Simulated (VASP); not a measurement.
Input of a VASP 6.6.1 run:

INCAR

```
SYSTEM = LiMo2
  PREC = Accurate
  ENCUT = 600
  EDIFF = 1E-7
  ISMEAR = 0
  SIGMA = 0.1
  LREAL = .False.
  LASPH = .True.
  NELM = 80
  ALGO = Fast
  ISIF = 3
  LWAVE = .False.
  LCHARG = .False.
  GGA = PE
  IBRION = 2
  NSW = 90
  EDIFFG = -0.04
```

The input KPOINTS:

```
regular mesh
0
Gamma
  4 4 4
  0 0 0
```

The input POSCAR:

```
LiMo2
1.0
    4.5159608608      0.0000000000      0.0000000000
    0.0000000000      4.5646548790      0.0000000000
    0.0000000000      0.0000000000      4.8910053801
Li Mo
2 4
Direct
    0.0000000000      0.5000000000      0.0000000000
    0.5000000000      0.5000000000      0.0000000000
    0.7500000000      0.2500000000      0.3333333333
    0.7500000000      0.7500000000      0.3333333333
    0.2500000000      0.2500000000      0.6666666667
    0.2500000000      0.7500000000      0.6666666667
```

Potentials or basis: VASP PAW PBE potentials, release 64 (Li_sv, Mo_sv).

Run with:

```sh
$ cat potpaw_PBE.64/Li_sv/POTCAR potpaw_PBE.64/Mo_sv/POTCAR > POTCAR
$ mpirun -np 1 vasp_std > vasp.out
```

Estimate the relaxed cell.

a = 4.987 Å, b = 4.968 Å, c = 4.751 Å, α = 90.00°, β = 90.00°, γ = 90.00°.

Predict the relaxed volume.

19.62 Å³/atom.

What does it give for the space group after relaxing (to 0.1 Å)?

Pmma (No. 51).

What does it give for the band gap on the k mesh?

Zero (bands 31 and 32 overlap by 1.60 eV).

Final structure:
```
Li Mo
1.0
     4.98732    0.00000    0.00000
     0.00000    4.96846    0.00000
     0.00000    0.00000    4.75128
Li Mo
2 4
Cartesian
  0.0000 2.4842 0.0000
  2.4937 2.4842 0.0000
  3.7405 1.2745 2.2907
  3.7405 3.6939 2.2907
  1.2468 1.2745 2.4605
  1.2468 3.6939 2.4605
```

Caveat: the cutoff is under 1.25 times the usual one of these potentials, so pressure, stress and relaxed cells hold a basis-set (Pulay) error; the volume moved by over 15 % at a fixed basis, so the end points are rough.

Run time: the PBE cell relaxation behind this (6 atoms in its input) took 71 min (wall time) on one MPI rank of Intel Xeon 6975P-C (Granite Rapids). The host was shared, so the time is rough.
